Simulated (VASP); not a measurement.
# CrO2 in VASP: single point with r2SCAN

Aim: the single point of CrO2 with r2SCAN.

Everything below comes from runs of VASP 6.6.1. Logs are shortened: lines on timing, memory, paths and dates and some standing lists are left out, and cuts for length are marked.

## 1. The cell of the first run

The cell holds a slab with vacuum, 3 atoms: a = 2.599 Å, b = 2.599 Å, c = 28.815 Å, α = 90.00°, β = 90.00°, γ = 120.00°.

## 2. Single point, r2SCAN

The input, POSCAR:

```
CrO2
1.0
    2.5992331896      0.0000000000      0.0000000000
   -1.2996165948      2.2510019725      0.0000000000
    0.0000000000      0.0000000000     28.8147732808
Cr O
1 2
Direct
    0.3333333333      0.6666666667      0.3123397818
    0.6666666667      0.3333333333      0.3520772018
    0.6666666667      0.3333333333      0.2726023618
```

The input, INCAR.step1:

```
  PREC = Accurate
  ENCUT = 580
  ISMEAR = 0
  SIGMA = 0.01
  LREAL = F
  LASPH = T
  NELM = 120
  LDIPOL = T
  IDIPOL = 3
  DIPOL = 0.5 0.5 0.312
  NBANDS = 20
  GGA = PE
  ALGO = Normal
  EDIFF = 1E-5
  LWAVE = T
  LCHARG = F
  GGA_COMPAT = F
  NELMDL = -8
```

The input, INCAR.step2:

```
  PREC = Accurate
  ENCUT = 580
  EDIFF = 1E-6
  ISMEAR = 0
  SIGMA = 0.01
  LREAL = F
  LASPH = T
  NELM = 120
  ALGO = Normal
  ISIF = 2
  LWAVE = F
  LCHARG = T
  LDIPOL = T
  IDIPOL = 3
  DIPOL = 0.5 0.5 0.312
  METAGGA = R2SCAN
  LMIXTAU = T
  LELF = T
  LVHAR = T
  LVACPOTAV = T
  NBANDS = 20
  ISTART = 1
  GGA_COMPAT = F
```

The input, KPOINTS:

```
regular mesh
0
Gamma
  12 12 1
```

Potentials or basis: VASP PAW PBE potentials, release 64 (Cr_sv, O).

Launch:

```bash
$ cat potpaw_PBE.64/Cr_sv/POTCAR potpaw_PBE.64/O/POTCAR > POTCAR
$ cp INCAR.step1 INCAR
$ mpirun -np 1 vasp_std > vasp.out
$ cp INCAR.step2 INCAR
$ mpirun -np 1 vasp_std > vasp.out
```

OUTCAR:

```text
PREC = Accurate
   ENCUT = 580
   EDIFF = 1E-6
   ISMEAR = 0
   LREAL = F
   LASPH = T
   NELM = 120
   ISIF = 2
   METAGGA = R2SCAN
   ISTART = 1

 ion  position               nearest neighbor table
   1  0.333  0.667  0.312-   2 1.89   3 1.89   2 1.89   3 1.89   2 1.89   3 1.89
   2  0.667  0.333  0.352-   1 1.89   1 1.89   1 1.89
   3  0.667  0.333  0.273-   1 1.89   1 1.89   1 1.89

  LATTYP: Found a hexagonal cell.
 ALAT       =     2.5992331896
 C/A-ratio  =    11.0858746326

  Lattice vectors:

 A1 = (   2.5992331896,   0.0000000000,   0.0000000000)
 A2 = (  -1.2996165948,   2.2510019725,   0.0000000000)
 A3 = (   0.0000000000,   0.0000000000,  28.8147732808)

Analysis of symmetry for initial positions (statically):
=====================================================================
 Subroutine PRICEL returns:
 Original cell was already a primitive cell.

 Routine SETGRP: Setting up the symmetry group for a
 hexagonal supercell.

 Subroutine GETGRP returns: Found 12 space group operations
 (whereof  6 operations were pure point group operations)
 out of a pool of 24 trial point group operations.

The static configuration has the point symmetry C_3v.
 The point group associated with its full space group is D_3h.

Analysis of symmetry for dynamics (positions and initial velocities):
=====================================================================
 Subroutine PRICEL returns:
 Original cell was already a primitive cell.

 Routine SETGRP: Setting up the symmetry group for a
 hexagonal supercell.

 Subroutine GETGRP returns: Found 12 space group operations
 (whereof  6 operations were pure point group operations)
 out of a pool of 24 trial point group operations.

The dynamic configuration has the point symmetry C_3v.
 The point group associated with its full space group is D_3h.

 Subroutine INISYM returns: Found 12 space group operations
 (whereof  6 operations are pure point group operations),
 and found     1 'primitive' translations

----------------------------------------------------------------------------------------

                                     Primitive cell

  volume of cell :     168.5918

  direct lattice vectors                    reciprocal lattice vectors
     2.599233190  0.000000000  0.000000000     0.384728852  0.222123306  0.000000000
    -1.299616595  2.251001973  0.000000000     0.000000000  0.444246612  0.000000000
     0.000000000  0.000000000 28.814773281     0.000000000  0.000000000  0.034704420

  length of vectors
[... 83 lines left out ...]
   NFREE  =      0    steps in history (QN), initial steepest desc. (CG)
   ISIF   =      2    stress and relaxation
   ISYM   =      2    0-nonsym 1-usesym 2-fastsym
   POTIM  = 0.5000    time-step for ionic-motion
   TEBEG  =    0.0;   TEEND  =   0.0 temperature during run
   PSTRESS=    0.0 pullay stress
   NELECT =      26.0000    total number of electrons
   NUPDOWN=      -1.0000    fix difference up-down
   EMIN   =  10.00;   EMAX   =-10.00  energy-range for DOS
   EFERMI =   0.00;   METHOD = LEGACY
   ISMEAR =     0;   SIGMA  =   0.01  broadening in eV -4-tet -1-fermi 0-gaus
   EFERMI_NEDOS =   21; number of points for ismear=-14 and -15
   IALGO  =     38    algorithm
   IMIX   =      4    mixing-type and parameters
     AMIX     =   0.40;   BMIX     =  1.00
     AMIX_MAG =   1.60;   BMIX_MAG =  1.00
  volume/ion in A,a.u.               =      56.20       379.24
  Fermi-wavevector in a.u.,A,eV,Ry     =   0.877918  1.659024 10.486549  0.770740
  Thomas-Fermi vector in A             =   1.997933
   LORBIT       =      0    0 simple, 1 ext, 2 COOP (PROOUT), +10 PAW based schemes
   METAGGA = R2SCAN    functional components
   LHFCALC =     F    Hartree Fock is set to
   AEXX    =    0.0000 exact exchange contribution
   IVDW    =     0    specifies the selected vdW correction
   LEPSILON=     F    determine dielectric tensor
   LRPA    =     F    only Hartree local field effects (RPA)
 non-spin polarized calculation
 Gauss-broadening in eV      SIGMA  =   0.01
  energy-cutoff  :      580.00
  volume of cell :      168.59
 maximum number of plane-waves:      5386
   NGX = 11   NGY = 11   NGZ =113

 dipolmoment           0.000000      0.000000      0.000000 electrons x Angstroem

 number of electron      26.0000004 magnetization

 dipolmoment           0.000000      0.000000     -0.000000 electrons x Angstroem

 Free energy of the ion-electron system (eV)
  ---------------------------------------------------
  ext. energy  EPLUGINS =         0.00000000
  ---------------------------------------------------
  free energy    TOTEN  =       -32.44312756 eV

  energy without entropy =      -32.44312756  energy(sigma->0) =      -32.44312756

 E-fermi :  -5.0590     XC(G=0):  -2.2834

 val. band max:       -5.1843403583   @ k =   0.0000   0.0000   0.0000
 cond. band min:      -4.7674393945   @ k =   0.3333   0.3333   0.0000
 fundamental gap:      0.4169009638
 Fermi energy:        -5.0590189325

 k-point     1 :       0.0000    0.0000    0.0000
  band No.  band energies     occupation
      1     -81.1102      2.00000
      2     -51.1503      2.00000
      3     -50.9630      2.00000
      4     -50.9630      2.00000
      5     -27.0142      2.00000
      6     -25.1577      2.00000
[... 426 lines left out ...]
     19      11.1784      0.00000
     20      11.2316      0.00000

------------------------ aborting loop because EDIFF is reached ----------------------------------------

 vacuum level on the upper side and lower side of the slab       (xc-potential included)        -0.017        -0.016

  FORCE on cell =-STRESS in cart. coord.  units (eV):
  Direction    XX          YY          ZZ          XY          YZ          ZX
  --------------------------------------------------------------------------------------
  -------------------------------------------------------------------------------------
  Total       -0.2125015     -0.2125015     -0.2540552     -0.0000000      0.0000000      0.0000000
  in kB       -2.0194645     -2.0194645     -2.4143618     -0.0000000      0.0000000      0.0000000
  external PRESSURE =      -2.1510969 kB  Pullay stress =       0.0000000 kB

 VOLUME and BASIS-vectors are now :
 -----------------------------------------------------------------------------
  energy-cutoff  :      580.00
  volume of cell :      168.59
      direct lattice vectors                 reciprocal lattice vectors
     2.599233190  0.000000000  0.000000000     0.384728852  0.222123306  0.000000000
    -1.299616595  2.251001973  0.000000000     0.000000000  0.444246612  0.000000000
     0.000000000  0.000000000 28.814773281     0.000000000  0.000000000  0.034704420

 POSITION                                       TOTAL-FORCE (eV/Angst)
 -----------------------------------------------------------------------------------
     -0.00000      1.50067      9.00000        -0.000000      0.000000      0.000000
      1.29962      0.75033     10.14502         0.000000     -0.000000      0.028657
      1.29962      0.75033      7.85498         0.000000     -0.000000     -0.028657
 -----------------------------------------------------------------------------------
    total drift:                               -0.000001      0.000000     -0.000061

  FREE ENERGIE OF THE ION-ELECTRON SYSTEM (eV)
  ---------------------------------------------------
  free  energy   TOTEN  =       -32.4431275550 eV

  energy  without entropy=      -32.4431275550  energy(sigma->0) =      -32.44312756

 vacuum level on the upper side and lower side of the slab         2.375         2.375
```

OSZICAR.step1:

```text
N       E                     dE             d eps       ncg     rms          rms(c)
[... 15 lines left out ...]
DAV:  16    -0.247988452251E+02    0.10372E-03   -0.16831E-04   956   0.156E-01    0.117E-01
DAV:  17    -0.247987975715E+02    0.47654E-04   -0.12458E-04  1176   0.114E-01    0.133E-02
DAV:  18    -0.247988616076E+02   -0.64036E-04   -0.36632E-05   836   0.707E-02    0.212E-02
DAV:  19    -0.247989888563E+02   -0.12725E-03   -0.18910E-05   812   0.242E-02    0.387E-02
DAV:  20    -0.247990188989E+02   -0.30043E-04   -0.46597E-06   668   0.214E-02    0.283E-02
DAV:  21    -0.247990831530E+02   -0.64254E-04   -0.71926E-06   668   0.443E-02    0.110E-02
DAV:  22    -0.247991033519E+02   -0.20199E-04   -0.17157E-06   624   0.924E-03    0.860E-04
DAV:  23    -0.247991121678E+02   -0.88159E-05   -0.63634E-07   604   0.986E-03
   1 F= -.24799112E+02 E0= -.24799112E+02  d E =-.103806-105
```

Run time: 14 min. Hardware: 1 thread of AMD EPYC 7R43 (Zen 3), shared host; peak memory 0.33 GiB.

Results:

| Quantity | Value |
| --- | --- |
| Free energy | -32.4431 eV |
| Largest force | 0.029 eV/Å |
| Band gap on the k mesh | 0.42 eV (least direct gap 1.69 eV) |
| Ionisation potential of the upper face | 7.56 eV |

Forces on the atoms (eV/Å):
```
Cr   0.000  0.000  0.000
O    0.000  0.000  0.029
O    0.000  0.000 -0.029
```

Caveat: the PAW data sets were made with another functional, which shifts forces and pressure a little; the run has no spin polarisation. Spin polarisation is off, so any magnetic state and its effect on volume and gap are missing.
